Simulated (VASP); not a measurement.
# Ni (Fd-3m) in VASP: notebook

The runs below take Ni through single point, with revPBE.

Program: VASP 6.6.1. These are calculated values, not measurements. Logs are shortened: lines on timing, memory, paths and dates and some standing lists are left out, and cuts for length are marked.

### 1 The cell of the first run

The structure is cubic, space group Fd-3m (No. 227). Conventional cell: a = 5.143 Å, b = 5.143 Å, c = 5.143 Å, α = 90.00°, β = 90.00°, γ = 90.00°. Ni (site symmetry -43m) has 4 Ni at 2.23 Å within 2.9 Å.

### 2 Single point, revPBE

The input, INCAR:

```
  ALGO = Normal
  EDIFF = 1E-7
  ENCUT = 520
  GGA = RE
  ISIF = 2
  ISMEAR = -1
  LASPH = T
  LCHARG = F
  LREAL = F
  LWAVE = F
  NBANDS = 17
  NELM = 100
  PREC = Accurate
  SIGMA = 0.1
```

The input, KPOINTS:

```
k-points
0
Gamma
  17 17 17
```

The input, POSCAR:

```
Ni
1.0
    0.0000000000      2.5713074402      2.5713074402
    2.5713074402      0.0000000000      2.5713074402
    2.5713074402      2.5713074402      0.0000000000
Ni
2
Direct
    0.1250000000      0.1250000000      0.1250000000
    0.8750000000      0.8750000000      0.8750000000
```

Potentials or basis: VASP PAW PBE potentials, release 64 (Ni).

Run with:

```sh
$ cat potpaw_PBE.64/Ni/POTCAR > POTCAR
$ mpirun -np 1 vasp_std > vasp.out
```

OUTCAR:

```text
EDIFF = 1E-7
   ENCUT = 520
   GGA = RE
   ISIF = 2
   ISMEAR = -1
   LASPH = T
   LREAL = F
   NELM = 100
   PREC = Accurate

 ion  position               nearest neighbor table
   1  0.125  0.125  0.125-   2 2.23   2 2.23   2 2.23   2 2.23
   2  0.875  0.875  0.875-   1 2.23   1 2.23   1 2.23   1 2.23

  LATTYP: Found a face centered cubic cell.
 ALAT       =     5.1426148804

  Lattice vectors:

 A1 = (   0.0000000000,   2.5713074402,   2.5713074402)
 A2 = (   2.5713074402,   0.0000000000,   2.5713074402)
 A3 = (   2.5713074402,   2.5713074402,   0.0000000000)

Analysis of symmetry for initial positions (statically):
=====================================================================
 Subroutine PRICEL returns:
 Original cell was already a primitive cell.

 Routine SETGRP: Setting up the symmetry group for a
 face centered cubic supercell.

 Subroutine GETGRP returns: Found 48 space group operations
 (whereof 12 operations were pure point group operations)
 out of a pool of 48 trial point group operations.

The static configuration has the point symmetry D_3d.
 The point group associated with its full space group is O_h .

Analysis of symmetry for dynamics (positions and initial velocities):
=====================================================================
 Subroutine PRICEL returns:
 Original cell was already a primitive cell.

 Routine SETGRP: Setting up the symmetry group for a
 face centered cubic supercell.

 Subroutine GETGRP returns: Found 48 space group operations
 (whereof 12 operations were pure point group operations)
 out of a pool of 48 trial point group operations.

The dynamic configuration has the point symmetry D_3d.
 The point group associated with its full space group is O_h .

 Subroutine INISYM returns: Found 48 space group operations
 (whereof 12 operations are pure point group operations),
 and found     1 'primitive' translations

----------------------------------------------------------------------------------------

                                     Primitive cell

  volume of cell :      34.0010

  direct lattice vectors                    reciprocal lattice vectors
     0.000000000  2.571307440  2.571307440    -0.194453604  0.194453604  0.194453604
     2.571307440  0.000000000  2.571307440     0.194453604 -0.194453604  0.194453604
     2.571307440  2.571307440  0.000000000     0.194453604  0.194453604 -0.194453604

  length of vectors
     3.636377855  3.636377855  3.636377855     0.336803523  0.336803523  0.336803523

  position of ions in fractional coordinates (direct lattice)
     0.125000000  0.125000000  0.125000000
     0.875000000  0.875000000  0.875000000

  ion indices of the primitive-cell ions
   primitive index   ion index
                 1           1
                 2           2

----------------------------------------------------------------------------------------

 KPOINTS: k-points

Automatic generation of k-mesh.
 Grid dimensions read from file:
 generate k-points for:   17   17   17

 Generating k-lattice:

  Cartesian coordinates                     Fractional coordinates (reciprocal lattice)
    -0.011438447  0.011438447  0.011438447     0.058823529  0.000000000  0.000000000
     0.011438447 -0.011438447  0.011438447     0.000000000  0.058823529  0.000000000
     0.011438447  0.011438447 -0.011438447     0.000000000  0.000000000  0.058823529

  Length of vectors
     0.019811972  0.019811972  0.019811972

  Shift w.r.t. Gamma in fractional coordinates (k-lattice)
     0.000000000  0.000000000  0.000000000

 Subroutine IBZKPT returns following result:
 ===========================================

 Found    165 irreducible k-points:

 Following reciprocal coordinates:
            Coordinates               Weight
  0.000000  0.000000  0.000000      1.000000
  0.058824  0.000000  0.000000      8.000000
  0.117647  0.000000  0.000000      8.000000
  0.176471  0.000000  0.000000      8.000000
  0.235294  0.000000  0.000000      8.000000
  0.294118  0.000000  0.000000      8.000000
[... 16 lines left out ...]
 -0.176471  0.058824  0.000000     24.000000
 -0.117647  0.058824  0.000000     24.000000
 [... further k-points ...]
   k-points           NKPTS =    165   k-points in BZ     NKDIM =    165   number of bands    NBANDS=     17
   number of dos      NEDOS =    301   number of ions     NIONS =      2
   total plane-waves  NPLWV =  21952
   dimension x,y,z NGX =    28 NGY =   28 NGZ =   28
   dimension x,y,z NGXF=    56 NGYF=   56 NGZF=   56
   ions per type =               2
   NGX,Y,Z   is equivalent  to a cutoff of  12.80, 12.80, 12.80 a.u.
   NGXF,Y,Z  is equivalent  to a cutoff of  25.60, 25.60, 25.60 a.u.
 SYSTEM =  unknown system
   PREC   = accura    normal or accurate (medium, high low for compatibility)
   ISTART =      0    job   : 0-new  1-cont  2-samecut
   ICHARG =      2    charge: 1-file 2-atom 10-const
   ISPIN  =      1    spin polarized calculation?
   LNONCOLLINEAR =      F non collinear calculations
   LSORBIT =      F    spin-orbit coupling
   LASPH  =      T    aspherical Exc in radial PAW
   ENCUT  =  520.0 eV  38.22 Ry    6.18 a.u.   6.76  6.76  6.76*2*pi/ulx,y,z
   NELM   =    100;   NELMIN=  2; NELMDL= -5     # of ELM steps
   EDIFF  = 0.1E-06   stopping-criterion for ELM
   LREAL  =      F    real-space projection
   EDIFFG = 0.1E-05   stopping-criterion for IOM
   NSW    =      0    number of steps for IOM
   IBRION =     -1    ionic relax: 0-MD 1-quasi-New 2-CG
   NFREE  =      0    steps in history (QN), initial steepest desc. (CG)
   ISIF   =      2    stress and relaxation
   ISYM   =      2    0-nonsym 1-usesym 2-fastsym
   POTIM  = 0.5000    time-step for ionic-motion
   TEBEG  =    0.0;   TEEND  =   0.0 temperature during run
   PSTRESS=    0.0 pullay stress
   NELECT =      20.0000    total number of electrons
   NUPDOWN=      -1.0000    fix difference up-down
   EMIN   =  10.00;   EMAX   =-10.00  energy-range for DOS
   EFERMI =   0.00;   METHOD = LEGACY
   ISMEAR =    -1;   SIGMA  =   0.10  broadening in eV -4-tet -1-fermi 0-gaus
   EFERMI_NEDOS =   21; number of points for ismear=-14 and -15
   IALGO  =     38    algorithm
   IMIX   =      4    mixing-type and parameters
     AMIX     =   0.40;   BMIX     =  1.00
     AMIX_MAG =   1.60;   BMIX_MAG =  1.00
  volume/ion in A,a.u.               =      17.00       114.73
  Fermi-wavevector in a.u.,A,eV,Ry     =   1.371684  2.592107 25.599603  1.881518
  Thomas-Fermi vector in A             =   2.497359
   LORBIT       =      0    0 simple, 1 ext, 2 COOP (PROOUT), +10 PAW based schemes
   GGA     = RE    functional components
   LHFCALC =     F    Hartree Fock is set to
   AEXX    =    0.0000 exact exchange contribution
   IVDW    =     0    specifies the selected vdW correction
   LEPSILON=     F    determine dielectric tensor
   LRPA    =     F    only Hartree local field effects (RPA)
 non-spin polarized calculation
  energy-cutoff  :      520.00
  volume of cell :       34.00
 maximum number of plane-waves:       941
   NGX = 13   NGY = 13   NGZ = 13

 number of electron      20.0000014 magnetization

 Free energy of the ion-electron system (eV)
  ---------------------------------------------------
  ext. energy  EPLUGINS =         0.00000000
  ---------------------------------------------------
  free energy    TOTEN  =        -7.75260815 eV

  energy without entropy =       -7.53481757  energy(sigma->0) =       -7.64371286

 E-fermi :   4.3854     XC(G=0): -10.4226

 val. band max:        4.3853144002   @ k =  -0.2941   0.3529   0.1176
 cond. band min:       4.3860082649   @ k =   0.2353   0.1765   0.0588
 fundamental gap:      0.0006938647
 Fermi energy:         4.3854499823

 k-point     1 :       0.0000    0.0000    0.0000
  band No.  band energies     occupation
      1      -1.8371      2.00000
      2       1.9170      2.00000
      3       1.9170      2.00000
      4       1.9546      2.00000
      5       1.9546      2.00000
      6       1.9546      2.00000
[... 9 lines left out ...]
     16      16.6554      0.00000
     17      16.6554      0.00000

 k-point     2 :       0.0588    0.0000    0.0000
  band No.  band energies     occupation
      1      -1.7763      2.00000
      2       1.8571      2.00000
      3       1.8571      2.00000
      4       1.9567      2.00000
      5       2.0268      2.00000
      6       2.0268      2.00000
[... 9 lines left out ...]
     16      17.1537      0.00000
     17      17.3180      0.00000

 k-point     3 :       0.1176    0.0000    0.0000
  band No.  band energies     occupation
      1      -1.5957      2.00000
      2       1.8009      2.00000
      3       1.8009      2.00000
      4       1.9642      2.00000
      5       2.1159      2.00000
      6       2.1159      2.00000
[... 9 lines left out ...]
     16      17.8455      0.00000
     17      17.8455      0.00000

 k-point     4 :       0.1765    0.0000    0.0000
  band No.  band energies     occupation
      1      -1.3002      2.00000
      2       1.7676      2.00000
      3       1.7676      2.00000
      4       1.9798      2.00000
      5       2.1913      2.00000
      6       2.1913      2.00000
[... 9 lines left out ...]
     16      18.2842      0.00000
     17      18.2842      0.00000
[... 343 lines left out ...]
      1      -0.6959      2.00000
      2       1.6963      2.00000
      3       1.8286      2.00000
      4       2.0098      2.00000
      5       2.1912      2.00000
      6       2.3130      2.00000
[... 9 lines left out ...]
     16      17.5641      0.00000
     17      18.1814      0.00000

 k-point    23 :      -0.1765    0.0588    0.0000
  band No.  band energies     occupation
      1      -1.1255      2.00000
      2       1.6984      2.00000
      3       1.8237      2.00000
      4       1.9869      2.00000
      5       2.1684      2.00000
      6       2.2737      2.00000
[... 9 lines left out ...]
     16      17.6504      0.00000
     17      18.4599      0.00000

 k-point    24 :      -0.1176    0.0588    0.0000
  band No.  band energies     occupation
      1      -1.4564      2.00000
      2       1.7273      2.00000
      3       1.8381      2.00000
      4       1.9727      2.00000
      5       2.1115      2.00000
      6       2.2012      2.00000
[... 9 lines left out ...]
     16      17.6767      0.00000
     17      18.4820      0.00000

 [... further k-points ...]

------------------------ aborting loop because EDIFF is reached ----------------------------------------

  FORCE on cell =-STRESS in cart. coord.  units (eV):
  Direction    XX          YY          ZZ          XY          YZ          ZX
  --------------------------------------------------------------------------------------
  -------------------------------------------------------------------------------------
  Total        0.0189315      0.0189315      0.0189315      0.0000000      0.0000000      0.0000000
  in kB        0.8920785      0.8920785      0.8920785      0.0000000      0.0000000      0.0000000
  external PRESSURE =       0.8920785 kB  Pullay stress =       0.0000000 kB

 VOLUME and BASIS-vectors are now :
 -----------------------------------------------------------------------------
  energy-cutoff  :      520.00
  volume of cell :       34.00
      direct lattice vectors                 reciprocal lattice vectors
     0.000000000  2.571307440  2.571307440    -0.194453604  0.194453604  0.194453604
     2.571307440  0.000000000  2.571307440     0.194453604 -0.194453604  0.194453604
     2.571307440  2.571307440  0.000000000     0.194453604  0.194453604 -0.194453604

 POSITION                                       TOTAL-FORCE (eV/Angst)
 -----------------------------------------------------------------------------------
      0.64283      0.64283      0.64283         0.000000      0.000000      0.000000
      4.49979      4.49979      4.49979        -0.000000     -0.000000     -0.000000
 -----------------------------------------------------------------------------------
    total drift:                                0.000000      0.000000     -0.000000

  FREE ENERGIE OF THE ION-ELECTRON SYSTEM (eV)
  ---------------------------------------------------
  free  energy   TOTEN  =        -7.7526081522 eV

  energy  without entropy=       -7.5348175729  energy(sigma->0) =       -7.64371286
```

Wall time 66 s (1 thread of Intel Xeon 6975P-C, shared host); peak memory 0.21 GiB.

Results:

| Quantity | Value |
| --- | --- |
| Free energy | -7.7526 eV |
| Pressure | 0.1 GPa |
| Band gap on the k mesh | zero (band 10 reaches 4.45 eV, above the bottom of band 11 at 4.17 eV) |

Caveat: the PAW data sets were made with another functional, which shifts forces and pressure a little; the run has no spin polarisation. Spin polarisation is off, so any magnetic state and its effect on volume and gap are missing.

(Part 1 of 2 ends here.)
